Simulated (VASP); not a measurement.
# CuSi16Ni16 (a cell with a defect) in VASP: single point with PBE

Aim: the single point of CuSi16Ni16 (a cell with a defect) with PBE.

Everything below comes from runs of VASP 6.6.1. Logs are shortened: lines on timing, memory, paths and dates and some standing lists are left out, and cuts for length are marked.

### Step 1. The cell of the first run

The cell holds a defect, 33 atoms: a = 8.324 Å, b = 8.324 Å, c = 8.324 Å, α = 103.76°, β = 131.83°, γ = 95.47°.

### Step 2. Single point, PBE

Input file INCAR:

```
SYSTEM = CuSi16Ni16
PREC = Accurate ; ENCUT = 520
EDIFF = 1E-7 ; ISMEAR = 1
SIGMA = 0.1 ; LREAL = Auto
LASPH = .TRUE. ; NELM = 100
ALGO = Normal ; ISIF = 2
LWAVE = .FALSE. ; LCHARG = .TRUE.
GGA = PE ; LELF = .TRUE.
LVHAR = .TRUE. ; NBANDS = 140
```

Input file KPOINTS:

```
regular mesh
0
G
  3 2 3
  0 0 0
```

Input file POSCAR:

```
CuSi16Ni16
1.0
   -5.1384089300      3.3970617500      5.5985038700
    5.1384089300     -3.3970617500      5.5985038700
    5.1384089300      3.3970617500     -5.5985038700
Si Ni Cu
16 16 1
Direct
    0.1647736712      0.2055119872      0.7883564598
    0.2493042806      0.7673373716      0.2612332256
    0.6663386915      0.2014314648      0.2911923644
    0.6820860911      0.7018186539      0.8011999588
    0.3283947072      0.2923478545      0.2140083604
    0.3220580358      0.8120805277      0.7458853711
    0.8243196107      0.2933770435      0.7118096435
    0.8358434227      0.7895580984      0.2126078206
    0.3302180381      0.1177048986      0.5425573269
    0.3275807439      0.6072201196      0.0291172884
    0.8317121076      0.1270225561      0.0443748421
    0.8378180299      0.6201701885      0.5436444724
    0.1491647709      0.3667186026      0.4570396168
    0.1642341407      0.8893478271      0.9565142490
    0.6658895740      0.3871354810      0.9662165055
    0.6786587089      0.8864320088      0.4792502609
    0.4695705565      0.1046352235      0.8867828614
    0.4855463994      0.5929776213      0.3792879228
    0.9655078205      0.0933876320      0.3808564463
    0.9622218964      0.5959850470      0.8717003179
    0.0172891522      0.3944084959      0.1074719050
    0.0244864945      0.9053531046      0.6122724345
    0.5237888151      0.3990236786      0.6172204927
    0.5392564749      0.9016574734      0.1354651766
    0.0242294812      0.4063103190      0.6300663211
    0.0175226118      0.9202464406      0.1194272050
    0.5264764418      0.4035212682      0.1290381850
    0.5577261574      0.9242973360      0.6605308041
    0.4588020453      0.0806756941      0.3688703732
    0.4626428381      0.5888031840      0.8680296981
    0.9701409209      0.0927756334      0.8747886144
    0.9425184166      0.5794566883      0.3638985632
    0.2912853287      0.6312382118      0.4823668383
```

Potentials or basis: VASP PAW PBE potentials, release 64 (Si, Ni, Cu).

Started as:

```console
$ cat potpaw_PBE.64/Si/POTCAR potpaw_PBE.64/Ni/POTCAR potpaw_PBE.64/Cu/POTCAR > POTCAR
$ mpirun -np 1 vasp_std > vasp.out
```

OUTCAR:

```text
SYSTEM = CuSi16Ni16
   PREC = Accurate
   ENCUT = 520
   EDIFF = 1E-7
   ISMEAR = 1
   LREAL = Auto
   LASPH = .TRUE.
   NELM = 100
   ISIF = 2
   GGA = PE

 ion  position               nearest neighbor table
   1  0.165  0.206  0.788-  22 2.27  25 2.29  27 2.29  31 2.37  17 2.40  19 2.41   5 2.66   7 2.68
                            10 3.06   9 3.14
   2  0.249  0.767  0.261-  26 2.21  33 2.24  20 2.25  28 2.29  18 2.36  10 2.56  29 2.57  16 2.62
                            14 2.63  21 2.95   9 2.95
   3  0.666  0.201  0.291-  24 2.27  25 2.30  27 2.32  17 2.40  19 2.42  29 2.43   7 2.64   5 2.67
                            11 3.14
   4  0.682  0.702  0.801-  26 2.24  23 2.30  33 2.31  20 2.32  28 2.38  30 2.41  18 2.52   8 2.59
                             6 2.99
   5  0.328  0.292  0.214-  18 2.28  31 2.28  29 2.35  27 2.38  23 2.39  21 2.43   1 2.66   3 2.67
                            14 3.08
   6  0.322  0.812  0.746-  33 2.18  17 2.23  22 2.25  24 2.26  30 2.36  32 2.52  28 2.66  14 2.81
                             4 2.99
   7  0.824  0.293  0.712-  20 2.29  31 2.32  21 2.35  29 2.35  25 2.37  23 2.40   3 2.64   1 2.68
                            16 3.11
   8  0.836  0.790  0.213-  32 2.30  19 2.30  30 2.35  22 2.38  26 2.39  24 2.45   4 2.59  15 3.06
[... 37 lines left out ...]
  27  0.526  0.404  0.129-  15 2.29   1 2.29   3 2.32   5 2.38  10 2.38  12 2.47  18 2.54  17 2.57
                            32 2.57  30 2.76
  28  0.558  0.924  0.661-  11 2.29  16 2.29   2 2.29   4 2.38  33 2.44   9 2.45  31 2.58  17 2.65
                             6 2.66  29 2.70  18 2.86
  29  0.459  0.081  0.369-   9 2.29   5 2.35   7 2.35  14 2.40  16 2.42   3 2.43   2 2.57  24 2.64
                            26 2.68  23 2.69  28 2.70
  30  0.463  0.589  0.868-  10 2.24   8 2.35   6 2.36  15 2.39   4 2.41  13 2.47  33 2.64  23 2.67
                            24 2.68  25 2.72  27 2.76
  31  0.970  0.093  0.875-   5 2.28   7 2.32  11 2.33  16 2.35  14 2.35   1 2.37  28 2.58  21 2.59
                            26 2.61  22 2.69
  32  0.943  0.579  0.364-  12 2.16   8 2.30  33 2.31  15 2.33  13 2.48   6 2.52  27 2.57  25 2.67
                            22 2.68  21 2.78
  33  0.291  0.631  0.482-   6 2.18   2 2.24  13 2.29  18 2.30  32 2.31   4 2.31  21 2.36  28 2.44
                            30 2.64  23 2.75

  LATTYP: Found a body centered orthorhombic cell.
 ALAT       =     6.7941235000
 B/A-ratio  =     1.5126039231
 C/A-ratio  =     1.6480430095

  Lattice vectors:

 A1 = (   5.1384089300,   3.3970617500,   5.5985038700)
 A2 = (  -5.1384089300,  -3.3970617500,   5.5985038700)
 A3 = (   5.1384089300,  -3.3970617500,  -5.5985038700)

Analysis of symmetry for initial positions (statically):
=====================================================================
 Subroutine PRICEL returns:
 Original cell was already a primitive cell.

 Routine SETGRP: Setting up the symmetry group for a
 body centered orthorhombic supercell.

 Subroutine GETGRP returns: Found  1 space group operations
 (whereof  1 operations were pure point group operations)
 out of a pool of  8 trial point group operations.

The static configuration has the point symmetry C_1 .

Analysis of symmetry for dynamics (positions and initial velocities):
=====================================================================
 Subroutine PRICEL returns:
 Original cell was already a primitive cell.

 Routine SETGRP: Setting up the symmetry group for a
 body centered orthorhombic supercell.

 Subroutine GETGRP returns: Found  1 space group operations
 (whereof  1 operations were pure point group operations)
 out of a pool of  8 trial point group operations.

The dynamic configuration has the point symmetry C_1 .

 Subroutine INISYM returns: Found  1 space group operations
 (whereof  1 operations are pure point group operations),
 and found     1 'primitive' translations

----------------------------------------------------------------------------------------

                                     Primitive cell

  volume of cell :     390.8986

  direct lattice vectors                    reciprocal lattice vectors
    -5.138408930  3.397061750  5.598503870     0.000000000  0.147186020  0.089309575
     5.138408930 -3.397061750  5.598503870     0.097306385  0.000000000  0.089309575
     5.138408930  3.397061750 -5.598503870     0.097306385  0.147186020  0.000000000

  length of vectors
     8.323852500  8.323852500  8.323852500     0.172162495  0.132078510  0.176443354

  position of ions in fractional coordinates (direct lattice)
     0.164773671  0.205511987  0.788356460
     0.249304281  0.767337372  0.261233226
     0.666338692  0.201431465  0.291192364
[... 94 lines left out ...]
|           WW  WW  A    A  R   R   N   NN  II  N   NN  G    G                |
|           W    W  A    A  R    R  N    N  II  N    N   GGGG   !!!           |
|                                                                             |
|     Your reciprocal lattice and k-lattice belong to different lattice       |
|     classes:                                                                |
|                                                                             |
|        The reciprocal lattice is face-centered orthorhombic,                |
|        whereas your k-lattice is triclinic.                                 |
|                                                                             |
|     Results are often still useful ...                                      |
|                                                                             |
 -----------------------------------------------------------------------------

 WARNING: IBZKPT: internal override: KBLOWUP is changed to .FALSE.
      ... skipping the blow-up phase ...

 Subroutine IBZKPT returns following result:
 ===========================================

 Found     10 irreducible k-points:

 Following reciprocal coordinates:
            Coordinates               Weight
  0.000000  0.000000  0.000000      1.000000
  0.333333  0.000000 -0.000000      2.000000
  0.000000  0.500000  0.000000      1.000000
  0.333333  0.500000  0.000000      2.000000
  0.000000  0.000000  0.333333      2.000000
  0.333333  0.000000  0.333333      2.000000
 -0.333333  0.000000  0.333333      2.000000
  0.000000  0.500000  0.333333      2.000000
  0.333333  0.500000  0.333333      2.000000
 -0.333333  0.500000  0.333333      2.000000
   k-points           NKPTS =     10   k-points in BZ     NKDIM =     10   number of bands    NBANDS=    140
   number of dos      NEDOS =    301   number of ions     NIONS =     33
   total plane-waves  NPLWV = 262144
   dimension x,y,z NGX =    64 NGY =   64 NGZ =   64
   dimension x,y,z NGXF=   128 NGYF=  128 NGZF=  128
   ions per type =              16  16   1
   NGX,Y,Z   is equivalent  to a cutoff of  12.78, 12.78, 12.78 a.u.
   NGXF,Y,Z  is equivalent  to a cutoff of  25.56, 25.56, 25.56 a.u.
 SYSTEM =  CuSi16Ni16
   PREC   = accura    normal or accurate (medium, high low for compatibility)
   ISTART =      0    job   : 0-new  1-cont  2-samecut
   ICHARG =      2    charge: 1-file 2-atom 10-const
   ISPIN  =      1    spin polarized calculation?
   LNONCOLLINEAR =      F non collinear calculations
   LSORBIT =      F    spin-orbit coupling
   LASPH  =      T    aspherical Exc in radial PAW
   ENCUT  =  520.0 eV  38.22 Ry    6.18 a.u.  15.48 15.48 15.48*2*pi/ulx,y,z
   NELM   =    100;   NELMIN=  2; NELMDL= -5     # of ELM steps
   EDIFF  = 0.1E-06   stopping-criterion for ELM
   LREAL  =      T    real-space projection
   EDIFFG = 0.1E-05   stopping-criterion for IOM
   NSW    =      0    number of steps for IOM
   IBRION =     -1    ionic relax: 0-MD 1-quasi-New 2-CG
   NFREE  =      0    steps in history (QN), initial steepest desc. (CG)
   ISIF   =      2    stress and relaxation
   ISYM   =      2    0-nonsym 1-usesym 2-fastsym
   POTIM  = 0.5000    time-step for ionic-motion
   TEBEG  =    0.0;   TEEND  =   0.0 temperature during run
   PSTRESS=    0.0 pullay stress
   NELECT =     235.0000    total number of electrons
   NUPDOWN=      -1.0000    fix difference up-down
   EMIN   =  10.00;   EMAX   =-10.00  energy-range for DOS
   EFERMI =   0.00;   METHOD = LEGACY
   ISMEAR =     1;   SIGMA  =   0.10  broadening in eV -4-tet -1-fermi 0-gaus
   EFERMI_NEDOS =   21; number of points for ismear=-14 and -15
   IALGO  =     38    algorithm
   IMIX   =      4    mixing-type and parameters
     AMIX     =   0.40;   BMIX     =  1.00
     AMIX_MAG =   1.60;   BMIX_MAG =  1.00
  volume/ion in A,a.u.               =      11.85        79.94
  Fermi-wavevector in a.u.,A,eV,Ry     =   1.381686  2.611008 25.974295  1.909057
  Thomas-Fermi vector in A             =   2.506447
   LORBIT       =      0    0 simple, 1 ext, 2 COOP (PROOUT), +10 PAW based schemes
   GGA     = PE    functional components
   LHFCALC =     F    Hartree Fock is set to
   AEXX    =    0.0000 exact exchange contribution
   IVDW    =     0    specifies the selected vdW correction
   LEPSILON=     F    determine dielectric tensor
   LRPA    =     F    only Hartree local field effects (RPA)
 non-spin polarized calculation
 Methfessel and Paxton  Order N= 1 SIGMA  =   0.10
  energy-cutoff  :      520.00
  volume of cell :      390.90
 maximum number of plane-waves:     10544
 NGX is ok and might be reduce to    64
   NGX = 31   NGY = 31   NGZ = 31

 number of electron     235.0000002 magnetization

 Free energy of the ion-electron system (eV)
  ---------------------------------------------------
  ext. energy  EPLUGINS =         0.00000000
  ---------------------------------------------------
  free energy    TOTEN  =      -191.40777618 eV

  energy without entropy =     -191.40756068  energy(sigma->0) =     -191.40770434

 E-fermi :  10.8055     XC(G=0): -12.3276

 val. band max:       10.7983621854   @ k =   0.3333   0.5000   0.0000
 cond. band min:      10.8167577139   @ k =   0.0000   0.0000   0.3333
 fundamental gap:      0.0183955286
 Fermi energy:        10.8054582836

 k-point     1 :       0.0000    0.0000    0.0000
  band No.  band energies     occupation
      1      -2.5436      2.00000
      2      -0.8556      2.00000
      3      -0.3127      2.00000
      4       0.2369      2.00000
      5       0.6805      2.00000
      6       0.8980      2.00000
[... 1309 lines left out ...]
    128      12.8358      0.00000
    129      12.9206      0.00000
 [bands above 129 left out]

------------------------ aborting loop because EDIFF is reached ----------------------------------------

  FORCE on cell =-STRESS in cart. coord.  units (eV):
  Direction    XX          YY          ZZ          XY          YZ          ZX
  --------------------------------------------------------------------------------------
  -------------------------------------------------------------------------------------
  Total       19.6185794     17.4988969     14.8358337      0.8850348      1.8290081     -3.1410315
  in kB       80.4107400     71.7227902     60.8076836      3.6274950      7.4965620    -12.8741568
  external PRESSURE =      70.9804046 kB  Pullay stress =       0.0000000 kB

 VOLUME and BASIS-vectors are now :
 -----------------------------------------------------------------------------
  energy-cutoff  :      520.00
  volume of cell :      390.90
      direct lattice vectors                 reciprocal lattice vectors
    -5.138408930  3.397061750  5.598503870     0.000000000  0.147186020  0.089309575
     5.138408930 -3.397061750  5.598503870     0.097306385  0.000000000  0.089309575
     5.138408930  3.397061750 -5.598503870     0.097306385  0.147186020  0.000000000

 POSITION                                       TOTAL-FORCE (eV/Angst)
 -----------------------------------------------------------------------------------
      4.26023      2.53970     -2.34057         0.024435     -0.014545      0.008346
      4.00419     -0.87237      4.22916         0.105042     -0.023318     -0.401660
     -0.89262      2.56852      3.22797         0.039097     -0.018191      0.010260
      4.21829      2.65469      3.26228        -0.032081      0.090108      0.067360
      0.91444      0.84945      2.27710        -0.027515     -0.008758      0.013951
      6.35060      0.86918      2.17364         0.129216     -0.068922     -0.005328
[... 25 lines left out ...]
      0.00430      2.46953      6.48350        -0.035882     -0.007279      0.117522
      4.22541      0.48379      2.46422        -0.149852      0.609770     -0.243281
 -----------------------------------------------------------------------------------
    total drift:                               -0.003078      0.000099     -0.011983

  FREE ENERGIE OF THE ION-ELECTRON SYSTEM (eV)
  ---------------------------------------------------
  free  energy   TOTEN  =      -191.4077761755 eV

  energy  without entropy=     -191.4075606769  energy(sigma->0) =     -191.40770434
```

It took 52 min on 1 thread of Intel Xeon 8259CL, shared host; peak memory 0.76 GiB.

Results:

| Property | Result |
| --- | --- |
| Free energy | -191.4078 eV |
| Pressure | 7.1 GPa |
| Largest force | 0.673 eV/Å |
| Band gap on the k mesh | zero (an odd number of electrons rules out a gap without spin polarisation) |

Forces on the atoms (eV/Å):
```
Si   0.024 -0.015  0.008
Si   0.105 -0.023 -0.402
Si   0.039 -0.018  0.010
Si  -0.032  0.090  0.067
Si  -0.028 -0.009  0.014
Si   0.129 -0.069 -0.005
Si  -0.007 -0.031 -0.008
Si   0.011 -0.040  0.020
Si   0.001 -0.002  0.006
Si   0.096 -0.023  0.087
Si   0.005 -0.025  0.039
Si  -0.019 -0.007  0.049
Si  -0.064 -0.013 -0.113
Si  -0.034  0.072 -0.038
Si   0.010 -0.032  0.045
Si  -0.006 -0.113 -0.047
Ni   0.042 -0.010  0.045
Ni  -0.078 -0.002  0.068
Ni   0.012 -0.023 -0.008
Ni  -0.052 -0.045  0.035
Ni   0.026 -0.019  0.082
Ni   0.034 -0.068 -0.014
Ni  -0.019 -0.032  0.015
Ni  -0.020  0.018  0.062
Ni   0.035 -0.004  0.005
Ni   0.036 -0.021  0.056
Ni  -0.006 -0.019  0.042
Ni   0.035 -0.013  0.005
Ni  -0.040 -0.019 -0.042
Ni  -0.020 -0.074  0.044
Ni  -0.031 -0.014 -0.003
Ni  -0.036 -0.007  0.118
Cu  -0.150  0.610 -0.243
```

Caveat: the k points lie up to 0.41 Å⁻¹ apart, too coarse for converged energies and pressures of a metal; an odd number of electrons without spin polarisation forces a metal; a magnetic or distorted state may lie lower.
